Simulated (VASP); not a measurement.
Input of a VASP 6.6.1 run:

Contents of INCAR:

```
PREC = Accurate ; ENCUT = 410
EDIFF = 1E-6 ; ISMEAR = 0
SIGMA = 0.05 ; LREAL = False
LASPH = True ; NELM = 120
ALGO = Normal ; ISIF = 2
LWAVE = False ; LCHARG = False
LDIPOL = True ; IDIPOL = 3
DIPOL = 0.5 0.5 0.400 ; GGA = PE
IVDW = 12 ; NBANDS = 36
GGA_COMPAT = False ; NELMDL = -8
```

KPOINTS

```
Automatic mesh
0
Gamma
  9 9 1
```

The input POSCAR:

```
SnGe
1.0
    4.3384064002      0.0000000000      0.0000000000
   -2.1692032001      3.7571701546      0.0000000000
    0.0000000000      0.0000000000     19.0541874656
Ge Sn
2 2
Direct
    0.3333333333      0.6666666667      0.2769519163
    1.2222222222     -0.2222222222      0.5644002131
    0.6666666667      0.3333333333      0.2361685592
    0.8888888889      0.1111111111      0.5236168559
```

Potentials or basis: VASP PAW PBE potentials, release 64 (Ge_d, Sn_d).

Run with:

```sh
$ cat potpaw_PBE.64/Ge_d/POTCAR potpaw_PBE.64/Sn_d/POTCAR > POTCAR
$ mpirun -np 1 vasp_std > vasp.out
```

(1) Estimate the largest force.

(2) Predict the dispersion energy per atom.

(3) Predict the band gap on the k mesh.

## Answers

(1) 0.096 eV/Å.

(2) -0.186 eV.

(3) 0.03 eV.

Caveat: the cell differs from its parent crystal (layers slid over each other); spin-orbit coupling is left out, which moves the levels of the heavy elements.

The PBE+D3(BJ) single point behind this (4 atoms in its input) needed 11 min of wall time on one MPI rank of Intel Xeon 8259CL. The host was shared with other jobs.
